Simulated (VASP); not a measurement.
# B (P6_3/mmc) in VASP: single point with BLYP

Aim: the single point of B with BLYP.

Everything below comes from runs of VASP 6.6.1. Logs are shortened: lines on timing, memory, paths and dates and some standing lists are left out, and cuts for length are marked.

### 1 The cell of the first run

Symmetry: P6_3/mmc, No. 194, hexagonal system. The conventional cell has a = 1.645 Å, b = 1.645 Å, c = 10.210 Å, α = 90.00°, β = 90.00°, γ = 120.00°. Within 2.2 Å of B (site symmetry -6m2) lie 6 B at 1.65 Å.

This isn't the form of B at room conditions, which is rhombohedral.

### 2 Single point, BLYP (11.97 Å³/atom)

Contents of INCAR:

```
SYSTEM = B
  AGGAC = 1.0
  AGGAX = 1.0
  ALDAC = 0.0
  ALDAX = 1.0
  ALGO = Normal
  EDIFF = 1E-6
  ENCUT = 500
  GGA = B5
  GGA_COMPAT = .False.
  ISIF = 2
  ISMEAR = -1
  LASPH = .True.
  LCHARG = .False.
  LREAL = .False.
  LWAVE = .False.
  NBANDS = 10
  NELM = 120
  PREC = Accurate
  SIGMA = 0.1
```

Contents of KPOINTS:

```
k-points
0
Gamma
  23 23 4
  0 0 0
```

Contents of POSCAR:

```
B
1.0
    1.6454002150      0.0000000000      0.0000000000
   -0.8227001075      1.4249583856      0.0000000000
    0.0000000000      0.0000000000     10.2096800992
B
2
Direct
    0.3333333333      0.6666666667      0.2500000000
    0.6666666667      0.3333333333      0.7500000000
```

Potentials or basis: VASP PAW PBE potentials, release 64 (B).

The run is started by

```bash
> cat potpaw_PBE.64/B/POTCAR > POTCAR
> mpirun -np 1 vasp_std > vasp.out
```

OUTCAR:

```text
SYSTEM = B
   EDIFF = 1E-6
   ENCUT = 500
   GGA = B5
   ISIF = 2
   ISMEAR = -1
   LASPH = .True.
   LREAL = .False.
   NELM = 120
   PREC = Accurate

 ion  position               nearest neighbor table
   1  0.333  0.667  0.250-
   2  0.667  0.333  0.750-

  LATTYP: Found a hexagonal cell.
 ALAT       =     1.6454002150
 C/A-ratio  =     6.2049828401

  Lattice vectors:

 A1 = (   1.6454002150,   0.0000000000,   0.0000000000)
 A2 = (  -0.8227001075,   1.4249583856,   0.0000000000)
 A3 = (   0.0000000000,   0.0000000000,  10.2096800992)

Analysis of symmetry for initial positions (statically):
=====================================================================
 Subroutine PRICEL returns:
 Original cell was already a primitive cell.

 Routine SETGRP: Setting up the symmetry group for a
 hexagonal supercell.

 Subroutine GETGRP returns: Found 24 space group operations
 (whereof 12 operations were pure point group operations)
 out of a pool of 24 trial point group operations.

The static configuration has the point symmetry D_3d.
 The point group associated with its full space group is D_6h.

Analysis of symmetry for dynamics (positions and initial velocities):
=====================================================================
 Subroutine PRICEL returns:
 Original cell was already a primitive cell.

 Routine SETGRP: Setting up the symmetry group for a
 hexagonal supercell.

 Subroutine GETGRP returns: Found 24 space group operations
 (whereof 12 operations were pure point group operations)
 out of a pool of 24 trial point group operations.

The dynamic configuration has the point symmetry D_3d.
 The point group associated with its full space group is D_6h.

 Subroutine INISYM returns: Found 24 space group operations
 (whereof 12 operations are pure point group operations),
 and found     1 'primitive' translations

----------------------------------------------------------------------------------------

                                     Primitive cell

  volume of cell :      23.9379

  direct lattice vectors                    reciprocal lattice vectors
     1.645400215  0.000000000  0.000000000     0.607754874  0.350887440  0.000000000
    -0.822700107  1.424958386  0.000000000     0.000000000  0.701774880  0.000000000
     0.000000000  0.000000000 10.209680099     0.000000000  0.000000000  0.097946262

  length of vectors
     1.645400215  1.645400215 10.209680099     0.701774880  0.701774880  0.097946262

  position of ions in fractional coordinates (direct lattice)
     0.333333333  0.666666667  0.250000000
     0.666666667  0.333333333  0.750000000

  ion indices of the primitive-cell ions
   primitive index   ion index
                 1           1
                 2           2

----------------------------------------------------------------------------------------

 KPOINTS: k-points

Automatic generation of k-mesh.
 Grid dimensions read from file:
 generate k-points for:   23   23    4

 Generating k-lattice:

  Cartesian coordinates                     Fractional coordinates (reciprocal lattice)
     0.026424125  0.015255976  0.000000000     0.043478261  0.000000000  0.000000000
     0.000000000  0.030511951  0.000000000     0.000000000  0.043478261  0.000000000
     0.000000000  0.000000000  0.024486565     0.000000000  0.000000000  0.250000000

  Length of vectors
     0.030511951  0.030511951  0.024486565

  Shift w.r.t. Gamma in fractional coordinates (k-lattice)
     0.000000000  0.000000000  0.000000000

 Subroutine IBZKPT returns following result:
 ===========================================

 Found    168 irreducible k-points:

 Following reciprocal coordinates:
            Coordinates               Weight
  0.000000  0.000000  0.000000      1.000000
  0.043478  0.000000  0.000000      6.000000
  0.086957  0.000000  0.000000      6.000000
  0.130435  0.000000  0.000000      6.000000
  0.173913  0.000000  0.000000      6.000000
  0.217391  0.000000  0.000000      6.000000
[... 16 lines left out ...]
  0.478261  0.043478  0.000000      6.000000
  0.086957  0.086957  0.000000      6.000000
 [... further k-points ...]
   k-points           NKPTS =    168   k-points in BZ     NKDIM =    168   number of bands    NBANDS=     10
   number of dos      NEDOS =    301   number of ions     NIONS =      2
   total plane-waves  NPLWV =  11520
   dimension x,y,z NGX =    12 NGY =   12 NGZ =   80
   dimension x,y,z NGXF=    24 NGYF=   24 NGZF=  160
   ions per type =               2
   NGX,Y,Z   is equivalent  to a cutoff of  12.12, 12.12, 13.03 a.u.
   NGXF,Y,Z  is equivalent  to a cutoff of  24.25, 24.25, 26.05 a.u.
 SYSTEM =  B
   PREC   = accura    normal or accurate (medium, high low for compatibility)
   ISTART =      0    job   : 0-new  1-cont  2-samecut
   ICHARG =      2    charge: 1-file 2-atom 10-const
   ISPIN  =      1    spin polarized calculation?
   LNONCOLLINEAR =      F non collinear calculations
   LSORBIT =      F    spin-orbit coupling
   LASPH  =      T    aspherical Exc in radial PAW
   ENCUT  =  500.0 eV  36.75 Ry    6.06 a.u.   3.00  3.00 18.61*2*pi/ulx,y,z
   NELM   =    120;   NELMIN=  2; NELMDL= -5     # of ELM steps
   EDIFF  = 0.1E-05   stopping-criterion for ELM
   LREAL  =      F    real-space projection
   EDIFFG = 0.1E-04   stopping-criterion for IOM
   NSW    =      0    number of steps for IOM
   IBRION =     -1    ionic relax: 0-MD 1-quasi-New 2-CG
   NFREE  =      0    steps in history (QN), initial steepest desc. (CG)
   ISIF   =      2    stress and relaxation
   ISYM   =      2    0-nonsym 1-usesym 2-fastsym
   POTIM  = 0.5000    time-step for ionic-motion
   TEBEG  =    0.0;   TEEND  =   0.0 temperature during run
   PSTRESS=    0.0 pullay stress
   NELECT =       6.0000    total number of electrons
   NUPDOWN=      -1.0000    fix difference up-down
   EMIN   =  10.00;   EMAX   =-10.00  energy-range for DOS
   EFERMI =   0.00;   METHOD = LEGACY
   ISMEAR =    -1;   SIGMA  =   0.10  broadening in eV -4-tet -1-fermi 0-gaus
   EFERMI_NEDOS =   21; number of points for ismear=-14 and -15
   IALGO  =     38    algorithm
   IMIX   =      4    mixing-type and parameters
     AMIX     =   0.40;   BMIX     =  1.00
     AMIX_MAG =   1.60;   BMIX_MAG =  1.00
  volume/ion in A,a.u.               =      11.97        80.77
  Fermi-wavevector in a.u.,A,eV,Ry     =   1.032199  1.950573 14.496111  1.065434
  Thomas-Fermi vector in A             =   2.166385
   LORBIT       =      0    0 simple, 1 ext, 2 COOP (PROOUT), +10 PAW based schemes
   GGA     = B5    functional components
   LHFCALC =     F    Hartree Fock is set to
   AEXX    =    0.0000 exact exchange contribution
   IVDW    =     0    specifies the selected vdW correction
   LEPSILON=     F    determine dielectric tensor
   LRPA    =     F    only Hartree local field effects (RPA)
 non-spin polarized calculation
  energy-cutoff  :      500.00
  volume of cell :       23.94
 maximum number of plane-waves:       633
 NGX is ok and might be reduce to    12

 number of electron       6.0000000 magnetization

 Free energy of the ion-electron system (eV)
  ---------------------------------------------------
  ext. energy  EPLUGINS =         0.00000000
  ---------------------------------------------------
  free energy    TOTEN  =       -10.66431116 eV

  energy without entropy =      -10.65132019  energy(sigma->0) =      -10.65781568

 E-fermi :   3.6746     XC(G=0):  -7.6468

 val. band max:        3.6479313343   @ k =   0.3478   0.0000   0.5000
 cond. band min:       3.7040675664   @ k =   0.3478   0.0000   0.2500
 fundamental gap:      0.0561362321
 Fermi energy:         3.6745905735

 k-point     1 :       0.0000    0.0000    0.0000
  band No.  band energies     occupation
      1     -14.1990      2.00000
      2     -14.1872      2.00000
      3      -4.8828      2.00000
      4      -4.6967      2.00000
      5       4.8842      0.00001
      6       7.4676      0.00000
      7       9.0862      0.00000
      8      14.7539      0.00000
      9      18.7634      0.00000
     10      26.8095      0.00000

 k-point     2 :       0.0435    0.0000    0.0000
  band No.  band energies     occupation
      1     -14.1104      2.00000
      2     -14.0987      2.00000
      3      -4.7477      2.00000
      4      -4.5620      2.00000
      5       5.0128      0.00000
      6       7.6049      0.00000
      7       9.1986      0.00000
      8      14.8871      0.00000
      9      18.8426      0.00000
     10      26.9329      0.00000

 k-point     3 :       0.0870    0.0000    0.0000
  band No.  band energies     occupation
      1     -13.8452      2.00000
      2     -13.8341      2.00000
      3      -4.3429      2.00000
      4      -4.1581      2.00000
      5       5.3980      0.00000
      6       8.0168      0.00000
      7       9.5333      0.00000
      8      15.2859      0.00000
      9      19.0642      0.00000
     10      27.8859      0.00000

 k-point     4 :       0.1304    0.0000    0.0000
  band No.  band energies     occupation
      1     -13.4050      2.00000
      2     -13.3946      2.00000
      3      -3.6695      2.00000
      4      -3.4862      2.00000
      5       6.0375      0.00000
      6       8.7024      0.00000
      7      10.0819      0.00000
      8      15.9476      0.00000
      9      19.3581      0.00000
     10      26.1246      0.00000
[... 222 lines left out ...]
 k-point    22 :       0.4348    0.0435    0.0000
  band No.  band energies     occupation
      1      -6.1472      2.00000
      2      -6.1460      2.00000
      3       6.1598      0.00000
      4       6.1730      0.00000
      5       8.8747      0.00000
      6       8.9643      0.00000
      7      17.9769      0.00000
      8      18.3334      0.00000
      9      19.7483      0.00000
     10      20.4769      0.00000

 k-point    23 :       0.4783    0.0435    0.0000
  band No.  band energies     occupation
      1      -5.7923      2.00000
      2      -5.7918      2.00000
      3       5.6256      0.00000
      4       5.6341      0.00000
      5       9.8964      0.00000
      6       9.9291      0.00000
      7      16.9580      0.00000
      8      17.1926      0.00000
      9      20.3905      0.00000
     10      20.4279      0.00000

 k-point    24 :       0.0870    0.0870    0.0000
  band No.  band energies     occupation
      1     -13.1412      2.00000
      2     -13.1312      2.00000
      3      -3.2661      2.00000
      4      -3.0839      2.00000
      5       6.4206      0.00000
      6       9.1132      0.00000
      7      10.4093      0.00000
      8      16.3428      0.00000
      9      19.5352      0.00000
     10      25.9974      0.00000

 [... further k-points ...]

------------------------ aborting loop because EDIFF is reached ----------------------------------------

  FORCE on cell =-STRESS in cart. coord.  units (eV):
  Direction    XX          YY          ZZ          XY          YZ          ZX
  --------------------------------------------------------------------------------------
  -------------------------------------------------------------------------------------
  Total        4.0406398      4.0406398      0.0164747      0.0000000      0.0000000     -0.0000000
  in kB      270.4424449    270.4424450      1.1026619      0.0000000      0.0000000     -0.0000000
  external PRESSURE =     180.6625173 kB  Pullay stress =       0.0000000 kB

 VOLUME and BASIS-vectors are now :
 -----------------------------------------------------------------------------
  energy-cutoff  :      500.00
  volume of cell :       23.94
      direct lattice vectors                 reciprocal lattice vectors
     1.645400215  0.000000000  0.000000000     0.607754874  0.350887440  0.000000000
    -0.822700107  1.424958386  0.000000000     0.000000000  0.701774880  0.000000000
     0.000000000  0.000000000 10.209680099     0.000000000  0.000000000  0.097946262

 POSITION                                       TOTAL-FORCE (eV/Angst)
 -----------------------------------------------------------------------------------
     -0.00000      0.94997      2.55242         0.000000      0.000000      0.000000
      0.82270      0.47499      7.65726        -0.000000     -0.000000      0.000000
 -----------------------------------------------------------------------------------
    total drift:                               -0.000000      0.000000     -0.000000

  FREE ENERGIE OF THE ION-ELECTRON SYSTEM (eV)
  ---------------------------------------------------
  free  energy   TOTEN  =       -10.6643111565 eV

  energy  without entropy=      -10.6513201937  energy(sigma->0) =      -10.65781568
```

Wall time 22 s (1 thread of Intel Xeon (Emerald Rapids), shared host); peak memory 0.15 GiB.

Results:

```yaml
Free_energy: -10.6643 eV
Pressure: 18.1 GPa
Band_gap_on_the_k_mesh: zero (bands 3 and 4 overlap by 12.04 eV)
```

Caveat: the stress differs along the axes, from 0 to 27 GPa; the PAW data sets were made with another functional, which shifts forces and pressure a little; this functional lacks dispersion, which binds layers or chains, so the pressure and a relaxed spacing across them are unreliable.

The gap in the log of VASP goes by the Fermi energy; the results here count the filled bands.